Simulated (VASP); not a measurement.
Wanted: the native input for a VASP 6.6.1 run.

- Task: relaxation of the atoms
- Functional: PBE
- Dispersion: D3(BJ)
- Potentials or basis: VASP PAW PBE potentials, release 64 (P)
- Cutoff: 520 eV
- k mesh: 9 × 9 × 1
- Occupations: gaussian, width 0.02 eV
- Spin: no spin polarisation
- Dipole correction: yes
- Further INCAR settings: ALGO = Normal; EDIFF = 1e-06; IBRION = 2; EDIFFG = -0.01; NSW = 60

The structure of P lies in POSCAR:

```
P
1.0
    3.1238930370      0.0000000000      0.0000000000
   -1.5619465185      2.7053707287      0.0000000000
    0.0000000000      0.0000000000     28.0000000000
P
2
Direct
    0.3333333333      0.6666666667      0.5222365346
    0.6666666667      0.3333333333      0.4777634654
```

This cell differs from its parent crystal: biaxial strain -0.040.

The input as run:

INCAR

```
PREC = Accurate
ENCUT = 520
EDIFF = 1E-6
ISMEAR = 0
SIGMA = 0.02
LREAL = False
LASPH = True
NELM = 80
ALGO = Normal
ISIF = 2
LWAVE = False
LCHARG = False
LDIPOL = True
IDIPOL = 3
DIPOL = 0.5 0.5 0.500
GGA = PE
IVDW = 12
IBRION = 2
NSW = 60
EDIFFG = -0.01
```

KPOINTS

```
regular mesh
0
Gamma
  9 9 1
```

Potentials or basis: VASP PAW PBE potentials, release 64 (P).

Launch:

```bash
$ cat potpaw_PBE.64/P/POTCAR > POTCAR
$ mpirun -np 1 vasp_std > vasp.out
```

It gave:

```yaml
Energy_gained_by_relaxing: 2.8 meV/atom
Ionic_steps: 3
Band_gap_on_the_k_mesh: 1.27 eV (least direct gap 2.48 eV)
Dispersion_energy_per_atom: -0.232 eV
```

Caveat: the cell differs from its parent crystal (biaxial strain -0.040).

Run time: 99 s on 1 thread of Intel(R) Xeon(R) Platinum 8259CL CPU @ 2.50GHz (Skylake/Cascade Lake), with other jobs on the host, peak memory 0.34 GiB.
